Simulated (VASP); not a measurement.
Here is a VASP 6.6.1 calculation.

File INCAR:

```
ALGO = Normal
EDIFF = 1E-6
EDIFFG = -0.01
ENCUT = 600
GGA = PE
IBRION = 2
ISIF = 3
ISMEAR = -1
LASPH = T
LCHARG = F
LREAL = F
LWAVE = F
NELM = 100
NSW = 80
PREC = Accurate
SIGMA = 0.1
```

The input KPOINTS:

```
k-points
0
Gamma
  6 6 6
```

The input POSCAR:

```
RbB3H3
1.0
    0.0000000000      4.7521810000      4.7521810000
    4.7521810000      0.0000000000      4.7521810000
    4.7521810000      4.7521810000      0.0000000000
Rb H B
2 6 6
Direct
    0.2500000000      0.2500000000      0.2500000000
    0.7500000000      0.7500000000      0.7500000000
    0.7565000000      0.2435000000      0.2435000000
    0.2435000000      0.7565000000      0.2435000000
    0.2435000000      0.7565000000      0.7565000000
    0.7565000000      0.2435000000      0.7565000000
    0.2435000000      0.2435000000      0.7565000000
    0.7565000000      0.7565000000      0.2435000000
    0.8726000000      0.1274000000      0.1274000000
    0.1274000000      0.8726000000      0.1274000000
    0.1274000000      0.8726000000      0.8726000000
    0.8726000000      0.1274000000      0.8726000000
    0.1274000000      0.1274000000      0.8726000000
    0.8726000000      0.8726000000      0.1274000000
```

Potentials or basis: VASP PAW PBE potentials, release 64 (Rb_sv, H, B).

Launch:

```bash
$ cat potpaw_PBE.64/Rb_sv/POTCAR potpaw_PBE.64/H/POTCAR potpaw_PBE.64/B/POTCAR > POTCAR
$ mpirun -np 1 vasp_std > vasp.out
```

(1) Estimate the space group after relaxing (to 0.1 Å).

(2) Estimate the relaxed volume.

Answers

(1) Fm-3m (No. 225).

(2) 14.21 Å³/atom.

Cost: the PBE cell relaxation behind this (14 atoms in its input) needed 26 min of wall time on one MPI rank of Intel Xeon Platinum 8488C (Sapphire Rapids). The host was shared, so the time is rough.
